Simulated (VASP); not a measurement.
Wanted: the native input for a VASP 6.6.1 run.

```
Task                   : single point
Functional             : r2SCAN
Potentials or basis    : VASP PAW PBE potentials, release 64 (Ba_sv, Ti_sv, O)
Cutoff                 : 520 eV
k mesh                 : 3 × 6 × 6
Occupations            : fermi-dirac, width 0.116 eV
Spin                   : collinear spin, zero start
Starting moments       : [0.0, 0.0, 0.0, 0.0, 0.0, 0.0, 0.0, 0.0, 0.0, 0.0] μB
Dipole correction      : no
Further INCAR settings : ALGO = Normal; EDIFF = 1e-06; NBANDS = 55
```

Crystal: BaTiO3.

```
Ba Ti O
1.0
     7.98809    0.00000    0.00000
     0.00000    3.99404    0.00000
     0.00000    0.00000    3.99404
Ba Ti O
2 2 6
Cartesian
  1.9970 1.9970 1.9970
  5.9911 1.9970 1.9970
  0.0000 0.0000 0.0000
  3.9940 0.0000 0.0000
  1.9970 0.0000 0.0000
  5.9911 0.0000 0.0000
  0.0000 1.9970 0.0000
  3.9940 1.9970 0.0000
  0.0000 0.0000 1.9970
  3.9940 0.0000 1.9970
```

One way to write it, as run:

POSCAR

```
BaTiO3
1.0
    7.9880884052      0.0000000000      0.0000000000
    0.0000000000      3.9940439080      0.0000000000
    0.0000000000      0.0000000000      3.9940439080
Ba Ti O
2 2 6
Direct
    0.2500000000      0.5000000000      0.5000000000
    0.7500000000      0.5000000000      0.5000000000
    0.0000000000      0.0000000000      0.0000000000
    0.5000000000      0.0000000000      0.0000000000
    0.2500000000      0.0000000000      0.0000000000
    0.7500000000      0.0000000000      0.0000000000
    0.0000000000      0.5000000000      0.0000000000
    0.5000000000      0.5000000000      0.0000000000
    0.0000000000      0.0000000000      0.5000000000
    0.5000000000      0.0000000000      0.5000000000
```

INCAR.step1

```
PREC = Accurate ; ENCUT = 520
ISMEAR = -1 ; SIGMA = 0.116
LREAL = F ; LASPH = T
NELM = 150 ; ISPIN = 2
MAGMOM = 0 0 0 0 0 0 0 0 0 0 ; LMAXMIX = 4
NBANDS = 55 ; GGA = PE
ALGO = Normal ; EDIFF = 1E-4
LWAVE = T ; LCHARG = F
```

INCAR.step2

```
PREC = Accurate ; ENCUT = 520
EDIFF = 1E-6 ; ISMEAR = -1
SIGMA = 0.116 ; LREAL = F
LASPH = T ; NELM = 150
ALGO = Normal ; ISIF = 2
LWAVE = F ; LCHARG = F
ISPIN = 2 ; MAGMOM = 0 0 0 0 0 0 0 0 0 0
LORBIT = 11 ; LMAXMIX = 4
METAGGA = R2SCAN ; LMIXTAU = T
NBANDS = 55 ; ISTART = 1
```

KPOINTS

```
Automatic mesh
0
Gamma
  3 6 6
```

Potentials or basis: VASP PAW PBE potentials, release 64 (Ba_sv, Ti_sv, O).

Run with:

```sh
$ cat potpaw_PBE.64/Ba_sv/POTCAR potpaw_PBE.64/Ti_sv/POTCAR potpaw_PBE.64/O/POTCAR > POTCAR
$ cp INCAR.step1 INCAR
$ mpirun -np 1 vasp_std > vasp.out
$ cp INCAR.step2 INCAR
$ mpirun -np 1 vasp_std > vasp.out
```

Results of the run:

The pressure is 2.0 GPa, the band gap on the k mesh is 2.15 eV and the net moment is 0.00 μB per cell. The valence electrons inside the program's atomic spheres are Ba 8.00; Ti 10.11; O 5.07.

Caveat: the PAW data sets were made with another functional, which shifts forces and pressure a little; spin-orbit coupling is left out, which moves the levels of the heavy elements.

Wall time 11 min on 1 thread of Intel(R) Xeon(R) Platinum 8488C (Sapphire Rapids), on a shared host, peak memory 0.42 GiB.
